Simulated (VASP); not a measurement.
# MnSi (P2_13) in VASP: notebook, part 2 of 2

VASP 6.6.1. Earlier steps stand in the parts before.

### Step 4. Single point, PBEsol, collinear spin, ferromagnetic start (10.16 Å³/atom)

This run uses another cell than the first one, of 10.16 Å³/atom.

INCAR reads:

```
SYSTEM = MnSi
PREC = Accurate
ENCUT = 520
EDIFF = 1E-6
ISMEAR = 0
SIGMA = 0.1
LREAL = .FALSE.
LASPH = .TRUE.
NELM = 150
ALGO = Normal
ISIF = 2
LWAVE = .FALSE.
LCHARG = .FALSE.
ISPIN = 2
MAGMOM = 1 1 1 1 0 0 0 0
LORBIT = 11
LMAXMIX = 4
GGA = PS
NBANDS = 48
```

KPOINTS reads:

```
Automatic mesh
0
G
  8 8 8
  0 0 0
```

POSCAR reads:

```
MnSi
1.0
    4.3324185995      0.0000000000      0.0000000000
    0.0000000000      4.3324185995      0.0000000000
    0.0000000000      0.0000000000      4.3324185995
Mn Si
4 4
Direct
    0.1395812145      0.1395812145      0.1395812145
    0.3604187855      0.8604187855      0.6395812145
    0.6395812145      0.3604187855      0.8604187855
    0.8604187855      0.6395812145      0.3604187855
    0.8463221133      0.8463221133      0.8463221133
    0.6536778867      0.1536778867      0.3463221133
    0.3463221133      0.6536778867      0.1536778867
    0.1536778867      0.3463221133      0.6536778867
```

Potentials or basis: VASP PAW PBE potentials, release 64 (Mn_pv, Si).

The run is started by

```console
$ cat potpaw_PBE.64/Mn_pv/POTCAR potpaw_PBE.64/Si/POTCAR > POTCAR
$ mpirun -np 1 vasp_std > vasp.out
```

OUTCAR:

```text
SYSTEM = MnSi
   PREC = Accurate
   ENCUT = 520
   EDIFF = 1E-6
   ISMEAR = 0
   LREAL = .FALSE.
   LASPH = .TRUE.
   NELM = 150
   ISIF = 2
   ISPIN = 2
   LORBIT = 11
   GGA = PS

 ion  position               nearest neighbor table
   1  0.140  0.140  0.140-   5 2.20   6 2.29   7 2.29   8 2.29   7 2.40   8 2.40   6 2.40   3 2.66
                             4 2.66   2 2.66   2 2.66   4 2.66   3 2.66
   2  0.360  0.860  0.640-   6 2.20   5 2.29   7 2.29   8 2.29   7 2.40   8 2.40   5 2.40   1 2.66
                             1 2.66   3 2.66   3 2.66   4 2.66   4 2.66
   3  0.640  0.360  0.860-   7 2.20   6 2.29   5 2.29   8 2.29   8 2.40   6 2.40   5 2.40   1 2.66
                             4 2.66   2 2.66   2 2.66   4 2.66   1 2.66
   4  0.860  0.640  0.360-   8 2.20   6 2.29   7 2.29   5 2.29   6 2.40   5 2.40   7 2.40   1 2.66
                             3 2.66   2 2.66   1 2.66   2 2.66   3 2.66
   5  0.846  0.846  0.846-   1 2.20   2 2.29   3 2.29   4 2.29   3 2.40   4 2.40   2 2.40   6 2.68
                             7 2.68   8 2.68   6 2.68   8 2.68   7 2.68
   6  0.654  0.154  0.346-   2 2.20   1 2.29   3 2.29   4 2.29   3 2.40   4 2.40   1 2.40   8 2.68
                             5 2.68   5 2.68   7 2.68   7 2.68   8 2.68
   7  0.346  0.654  0.154-   3 2.20   2 2.29   1 2.29   4 2.29   4 2.40   2 2.40   1 2.40   8 2.68
                             5 2.68   8 2.68   6 2.68   6 2.68   5 2.68
   8  0.154  0.346  0.654-   4 2.20   2 2.29   3 2.29   1 2.29   2 2.40   1 2.40   3 2.40   7 2.68
                             5 2.68   7 2.68   5 2.68   6 2.68   6 2.68

  LATTYP: Found a simple cubic cell.
 ALAT       =     4.3324185995

  Lattice vectors:

 A1 = (   4.3324185995,   0.0000000000,   0.0000000000)
 A2 = (   0.0000000000,   4.3324185995,   0.0000000000)
 A3 = (   0.0000000000,   0.0000000000,   4.3324185995)

Analysis of symmetry for initial positions (statically):
=====================================================================
 Subroutine PRICEL returns:
 Original cell was already a primitive cell.

 Routine SETGRP: Setting up the symmetry group for a
 simple cubic supercell.

 Subroutine GETGRP returns: Found 12 space group operations
 (whereof  3 operations were pure point group operations)
[... 1387 lines left out ...]
      4     -34.4582      1.00000
      5     -34.4582      1.00000
      6     -34.4582      1.00000
[... 1165 lines left out ...]
     45      18.1577      0.00000
     46      18.7928      0.00000

 [... further k-points ...]

 [bands above 46 left out]

------------------------ aborting loop because EDIFF is reached ----------------------------------------

  FORCE on cell =-STRESS in cart. coord.  units (eV):
  Direction    XX          YY          ZZ          XY          YZ          ZX
  --------------------------------------------------------------------------------------
  -------------------------------------------------------------------------------------
  Total       12.9299447     12.9299447     12.9299447      0.0000000     -0.0000000      0.0000000
  in kB      254.7510696    254.7510696    254.7510696      0.0000000     -0.0000000      0.0000000
  external PRESSURE =     254.7510696 kB  Pullay stress =       0.0000000 kB

 VOLUME and BASIS-vectors are now :
 -----------------------------------------------------------------------------
  energy-cutoff  :      520.00
  volume of cell :       81.32
      direct lattice vectors                 reciprocal lattice vectors
     4.332418600  0.000000000  0.000000000     0.230817955  0.000000000  0.000000000
     0.000000000  4.332418600  0.000000000     0.000000000  0.230817955  0.000000000
     0.000000000  0.000000000  4.332418600     0.000000000  0.000000000  0.230817955

 POSITION                                       TOTAL-FORCE (eV/Angst)
 -----------------------------------------------------------------------------------
      0.60472      0.60472      0.60472         0.011899      0.011899      0.011899
      1.56149      3.72769      2.77093        -0.011899     -0.011899      0.011899
      2.77093      1.56149      3.72769         0.011899     -0.011899     -0.011899
      3.72769      2.77093      1.56149        -0.011899      0.011899     -0.011899
      3.66662      3.66662      3.66662         0.000188      0.000188      0.000188
      2.83201      0.66580      1.50041        -0.000188     -0.000188      0.000188
      1.50041      2.83201      0.66580         0.000188     -0.000188     -0.000188
      0.66580      1.50041      2.83201        -0.000188      0.000188     -0.000188
 -----------------------------------------------------------------------------------
    total drift:                               -0.000001     -0.000002      0.000000

  FREE ENERGIE OF THE ION-ELECTRON SYSTEM (eV)
  ---------------------------------------------------
  free  energy   TOTEN  =       -65.7211533202 eV

  energy  without entropy=      -65.6848375235  energy(sigma->0) =      -65.70299542

 total charge

# of ion       s       p       d       tot
------------------------------------------
    1        0.383   6.482   5.446  12.311
    2        0.383   6.482   5.446  12.311
    3        0.383   6.482   5.446  12.311
    4        0.383   6.482   5.446  12.311
    5        0.750   0.990   0.000   1.740
    6        0.750   0.990   0.000   1.740
    7        0.750   0.990   0.000   1.740
    8        0.750   0.990   0.000   1.740
--------------------------------------------------
tot          4.533  29.888  21.785  56.206

 magnetization (x)

# of ion       s       p       d       tot
------------------------------------------
    1       -0.000   0.004   0.662   0.666
    2       -0.000   0.004   0.662   0.666
    3       -0.000   0.004   0.662   0.666
    4       -0.000   0.004   0.662   0.666
    5       -0.007  -0.019   0.000  -0.026
    6       -0.007  -0.019   0.000  -0.026
    7       -0.007  -0.019   0.000  -0.026
    8       -0.007  -0.019   0.000  -0.026
--------------------------------------------------
tot         -0.029  -0.058   2.649   2.561
```

OSZICAR:

```text
N       E                     dE             d eps       ncg     rms          rms(c)
DAV:   1     0.813962544458E+03    0.81396E+03   -0.35405E+04  8664   0.174E+03
DAV:   2    -0.129934986112E+02   -0.82696E+03   -0.78556E+03  8648   0.517E+02
DAV:   3    -0.735124930480E+02   -0.60519E+02   -0.58283E+02  9328   0.151E+02
DAV:   4    -0.750928081021E+02   -0.15803E+01   -0.15691E+01 10344   0.243E+01
DAV:   5    -0.751213950884E+02   -0.28587E-01   -0.28582E-01  9624   0.349E+00    0.428E+01
DAV:   6    -0.736654819539E+02    0.14559E+01   -0.11695E+02  9536   0.869E+01    0.259E+01
DAV:   7    -0.660275916242E+02    0.76379E+01   -0.45839E+01  9368   0.543E+01    0.101E+01
DAV:   8    -0.657708130875E+02    0.25678E+00   -0.21429E+00  9704   0.786E+00    0.260E+00
DAV:   9    -0.657232649605E+02    0.47548E-01   -0.13925E-01 10120   0.270E+00    0.104E+00
DAV:  10    -0.657204163056E+02    0.28487E-02   -0.72411E-03  9400   0.613E-01    0.557E-01
DAV:  11    -0.657194357522E+02    0.98055E-03   -0.24476E-03 10168   0.260E-01    0.210E-01
DAV:  12    -0.657199532099E+02   -0.51746E-03   -0.71141E-04 10232   0.179E-01    0.159E-01
DAV:  13    -0.657202697260E+02   -0.31652E-03   -0.28534E-04 10008   0.110E-01    0.130E-01
DAV:  14    -0.657208433975E+02   -0.57367E-03   -0.12108E-03  9752   0.257E-01    0.903E-02
DAV:  15    -0.657211228783E+02   -0.27948E-03   -0.14564E-03 10296   0.259E-01    0.400E-02
DAV:  16    -0.657211520464E+02   -0.29168E-04   -0.21222E-04  9928   0.820E-02    0.251E-02
DAV:  17    -0.657211528997E+02   -0.85325E-06   -0.14308E-05  8832   0.276E-02    0.162E-02
DAV:  18    -0.657211533202E+02   -0.42049E-06   -0.85134E-07  4848   0.565E-03
   1 F= -.65721153E+02 E0= -.65702995E+02  d E =-.363158E-01  mag=     2.5785
```

Run time: 6.3 min. Hardware: 1 thread of Intel Xeon 8481C, shared host; peak memory 0.37 GiB.

Results:

```
Free energy                                           : -65.7212 eV
Pressure                                              : 25.5 GPa
Largest force                                         : 0.021 eV/Å
Net moment                                            : 2.57 μB per cell
Site moments                                          : Mn +0.67; Si -0.03 μB
Valence electrons inside the program's atomic spheres : Mn 12.31; Si 1.74
```

Forces in eV/Å, atoms in the order of the input:
```
Mn   0.012  0.012  0.012
Mn  -0.012 -0.012  0.012
Mn   0.012 -0.012 -0.012
Mn  -0.012  0.012 -0.012
Si   0.000  0.000  0.000
Si   0.000  0.000  0.000
Si   0.000  0.000  0.000
Si   0.000  0.000  0.000
```

Caveat: the cell stands under pressure; the PAW data sets were made with another functional, which shifts forces and pressure a little.

### Step 5. Single point, PBEsol, collinear spin, ferromagnetic start (11.84 Å³/atom)

This run uses another cell than the first one, of 11.84 Å³/atom.

INCAR reads:

```
SYSTEM = MnSi
ALGO = Normal
EDIFF = 1E-6
ENCUT = 520
GGA = PS
ISIF = 2
ISMEAR = 0
ISPIN = 2
LASPH = .True.
LCHARG = .False.
LMAXMIX = 4
LORBIT = 11
LREAL = .False.
LWAVE = .False.
MAGMOM = 1 1 1 1 0 0 0 0
NBANDS = 48
NELM = 150
PREC = Accurate
SIGMA = 0.1
```

KPOINTS reads:

```
k-points
0
Gamma
  8 8 8
  0 0 0
```

POSCAR reads:

```
MnSi
1.0
    4.5584644191      0.0000000000      0.0000000000
    0.0000000000      4.5584644191      0.0000000000
    0.0000000000      0.0000000000      4.5584644191
Mn Si
4 4
Direct
    0.1352002128      0.1352002128      0.1352002128
    0.3647997872      0.8647997872      0.6352002128
    0.6352002128      0.3647997872      0.8647997872
    0.8647997872      0.6352002128      0.3647997872
    0.8445884680      0.8445884680      0.8445884680
    0.6554115320      0.1554115320      0.3445884680
    0.3445884680      0.6554115320      0.1554115320
    0.1554115320      0.3445884680      0.6554115320
```

Potentials or basis: VASP PAW PBE potentials, release 64 (Mn_pv, Si).

The run is started by

```console
$ cat potpaw_PBE.64/Mn_pv/POTCAR potpaw_PBE.64/Si/POTCAR > POTCAR
$ mpirun -np 1 vasp_std > vasp.out
```

OUTCAR:

```text
SYSTEM = MnSi
   EDIFF = 1E-6
   ENCUT = 520
   GGA = PS
   ISIF = 2
   ISMEAR = 0
   ISPIN = 2
   LASPH = .True.
   LORBIT = 11
   LREAL = .False.
   NELM = 150
   PREC = Accurate

 ion  position               nearest neighbor table
   1  0.135  0.135  0.135-   5 2.29   6 2.39   7 2.39   8 2.39   7 2.56   8 2.56   6 2.56   3 2.79
                             4 2.79   2 2.79   2 2.79   4 2.79   3 2.79
   2  0.365  0.865  0.635-   6 2.29   5 2.39   7 2.39   8 2.39   7 2.56   8 2.56   5 2.56   1 2.79
                             1 2.79   3 2.79   3 2.79   4 2.79   4 2.79
   3  0.635  0.365  0.865-   7 2.29   6 2.39   5 2.39   8 2.39   8 2.56   6 2.56   5 2.56   1 2.79
                             4 2.79   2 2.79   2 2.79   4 2.79   1 2.79
   4  0.865  0.635  0.365-   8 2.29   6 2.39   7 2.39   5 2.39   6 2.56   5 2.56   7 2.56   1 2.79
                             3 2.79   2 2.79   1 2.79   2 2.79   3 2.79
   5  0.845  0.845  0.845-   1 2.29   2 2.39   3 2.39   4 2.39   3 2.56   4 2.56   2 2.56   6 2.82
                             7 2.82   8 2.82   6 2.82   8 2.82   7 2.82
   6  0.655  0.155  0.345-   2 2.29   1 2.39   3 2.39   4 2.39   3 2.56   4 2.56   1 2.56   8 2.82
                             5 2.82   5 2.82   7 2.82   7 2.82   8 2.82
   7  0.345  0.655  0.155-   3 2.29   2 2.39   1 2.39   4 2.39   4 2.56   2 2.56   1 2.56   8 2.82
                             5 2.82   8 2.82   6 2.82   6 2.82   5 2.82
   8  0.155  0.345  0.655-   4 2.29   2 2.39   3 2.39   1 2.39   2 2.56   1 2.56   3 2.56   7 2.82
                             5 2.82   7 2.82   5 2.82   6 2.82   6 2.82

  LATTYP: Found a simple cubic cell.
 ALAT       =     4.5584644191

  Lattice vectors:

 A1 = (   4.5584644191,   0.0000000000,   0.0000000000)
 A2 = (   0.0000000000,   4.5584644191,   0.0000000000)
 A3 = (   0.0000000000,   0.0000000000,   4.5584644191)

Analysis of symmetry for initial positions (statically):
=====================================================================
 Subroutine PRICEL returns:
 Original cell was already a primitive cell.

 Routine SETGRP: Setting up the symmetry group for a
 simple cubic supercell.

 Subroutine GETGRP returns: Found 12 space group operations
 (whereof  3 operations were pure point group operations)
[... 1388 lines left out ...]
      4     -36.4994      1.00000
      5     -36.3763      1.00000
      6     -36.3763      1.00000
[... 1165 lines left out ...]
     45      15.1354      0.00000
     46      15.8293      0.00000

 [... further k-points ...]

 [bands above 46 left out]

------------------------ aborting loop because EDIFF is reached ----------------------------------------

  FORCE on cell =-STRESS in cart. coord.  units (eV):
  Direction    XX          YY          ZZ          XY          YZ          ZX
  --------------------------------------------------------------------------------------
  -------------------------------------------------------------------------------------
  Total       -6.6770837     -6.6770837     -6.6770837      0.0000000      0.0000000     -0.0000000
  in kB     -112.9384174   -112.9384174   -112.9384174      0.0000000      0.0000000     -0.0000000
  external PRESSURE =    -112.9384174 kB  Pullay stress =       0.0000000 kB

 VOLUME and BASIS-vectors are now :
 -----------------------------------------------------------------------------
  energy-cutoff  :      520.00
  volume of cell :       94.72
      direct lattice vectors                 reciprocal lattice vectors
     4.558464419  0.000000000  0.000000000     0.219372119  0.000000000  0.000000000
     0.000000000  4.558464419  0.000000000     0.000000000  0.219372119  0.000000000
     0.000000000  0.000000000  4.558464419     0.000000000  0.000000000  0.219372119

 POSITION                                       TOTAL-FORCE (eV/Angst)
 -----------------------------------------------------------------------------------
      0.61631      0.61631      0.61631         0.009839      0.009839      0.009839
      1.66293      3.94216      2.89554        -0.009839     -0.009839      0.009839
      2.89554      1.66293      3.94216         0.009839     -0.009839     -0.009839
      3.94216      2.89554      1.66293        -0.009839      0.009839     -0.009839
      3.85003      3.85003      3.85003        -0.000086     -0.000086     -0.000086
      2.98767      0.70844      1.57079         0.000086      0.000086     -0.000086
      1.57079      2.98767      0.70844        -0.000086      0.000086      0.000086
      0.70844      1.57079      2.98767         0.000086     -0.000086      0.000086
 -----------------------------------------------------------------------------------
    total drift:                               -0.000001     -0.000001      0.000000

  FREE ENERGIE OF THE ION-ELECTRON SYSTEM (eV)
  ---------------------------------------------------
  free  energy   TOTEN  =       -66.1258329432 eV

  energy  without entropy=      -66.1064435047  energy(sigma->0) =      -66.11613822

 total charge

# of ion       s       p       d       tot
------------------------------------------
    1        0.329   6.375   5.273  11.977
    2        0.329   6.375   5.273  11.977
    3        0.329   6.375   5.273  11.977
    4        0.329   6.375   5.273  11.977
    5        0.744   0.886   0.000   1.630
    6        0.744   0.886   0.000   1.630
    7        0.744   0.886   0.000   1.630
    8        0.744   0.886   0.000   1.630
--------------------------------------------------
tot          4.289  29.045  21.092  54.426

 magnetization (x)

# of ion       s       p       d       tot
------------------------------------------
    1        0.000   0.006   1.037   1.043
    2        0.000   0.006   1.037   1.043
    3        0.000   0.006   1.037   1.043
    4        0.000   0.006   1.037   1.043
    5       -0.013  -0.035   0.000  -0.047
    6       -0.013  -0.035   0.000  -0.047
    7       -0.013  -0.035   0.000  -0.047
    8       -0.013  -0.035   0.000  -0.047
--------------------------------------------------
tot         -0.050  -0.115   4.150   3.985
```

stdout:

```text
POSCAR found type information on POSCAR MnSi
 POSCAR found :  2 types and       8 ions
 scaLAPACK will be used
 -----------------------------------------------------------------------------
|                                                                             |
|                                                                             |
|     You enforced a specific xc type in the INCAR file but a different       |
|     I HOPE YOU KNOW WHAT YOU ARE DOING!                                     |
|                                                                             |
 -----------------------------------------------------------------------------

 LDA part: xc-table for (Slater+PW92), standard interpolation
 POSCAR, INCAR and KPOINTS ok, starting setup
 FFT: planning ... GRIDC
 FFT: planning ... GRID_SOFT
 FFT: planning ... GRID
 WAVECAR not read
 entering main loop
```

It took 8.8 min on 1 thread of Intel Xeon 8481C, shared host; peak memory 0.42 GiB.

What came out:

- Free energy: -66.1258 eV
- Pressure: -11.3 GPa
- Largest force: 0.017 eV/Å
- Net moment: 3.94 μB per cell
- Site moments: Mn +1.04; Si -0.05 μB
- Valence electrons inside the program's atomic spheres: Mn 11.98; Si 1.63

Forces on the atoms (eV/Å):
```
Mn   0.010  0.010  0.010
Mn  -0.010 -0.010  0.010
Mn   0.010 -0.010 -0.010
Mn  -0.010  0.010 -0.010
Si   0.000  0.000  0.000
Si   0.000  0.000  0.000
Si   0.000  0.000  0.000
Si   0.000  0.000  0.000
```

Levels at points of the mesh, in eV from the Fermi level:
Spin up:
```
           k point  band 34  band 35  band 36  band 37  band 38  band 39
(0.00, 0.00, 0.00)    -0.37    -0.30    -0.30     0.70     0.70     0.70
(0.50, 0.00, 0.00)    -0.60    -0.13    -0.13     0.24     0.24     1.75
(0.50, 0.50, 0.00)    -1.04    -0.57    -0.57     0.70     0.70     1.22
(0.50, 0.50, 0.50)    -0.68    -0.68    -0.68     0.54     0.54     0.54
```
Spin down:
```csv
k point,band 30,band 31,band 32,band 33,band 34,band 35
"(0.00, 0.00, 0.00)",-1.36,-1.36,0.63,0.63,0.63,0.94
"(0.50, 0.00, 0.00)",-1.18,-0.41,-0.41,0.56,0.56,0.85
"(0.50, 0.50, 0.00)",-0.61,-0.50,-0.50,-0.26,-0.26,0.57
"(0.50, 0.50, 0.50)",0.05,0.05,0.05,0.23,0.23,0.23
```

Caveat: the cell stands under tension; the PAW data sets were made with another functional, which shifts forces and pressure a little.

### Step 6. Overview

| cell | gap on the mesh (eV) | pressure (GPa) | moment (μB) | largest force (eV/Å) |
| --- | --- | --- | --- | --- |
| a = 4.515 Å, 8 atoms, atomic positions A | none | -6.0 | 3.84 | 0.02 |
| a = 4.615 Å, 8 atoms, atomic positions B | none | -17.1 | 4.00 | 0.02 |
| a = 4.332 Å, 8 atoms, atomic positions C | none | 25.5 | 2.57 | 0.02 |
| a = 4.558 Å, 8 atoms, atomic positions D | none | -11.3 | 3.94 | 0.02 |

Alike in all rows: task single point; level PBEsol; potentials or basis VASP PAW PBE potentials, release 64 (Mn_pv, Si); spin collinear, ferromagnetic start; k mesh 8 × 8 × 8; cutoff (eV) 520; smearing gaussian 0.1 eV.

Caveats: the PAW data sets were made with another functional, which shifts forces and pressure a little; the cell stands under tension (at least some runs); the cell stands under pressure (at least some runs).

Total energies depend on the potentials used, so only differences within one code and one set of settings carry meaning.
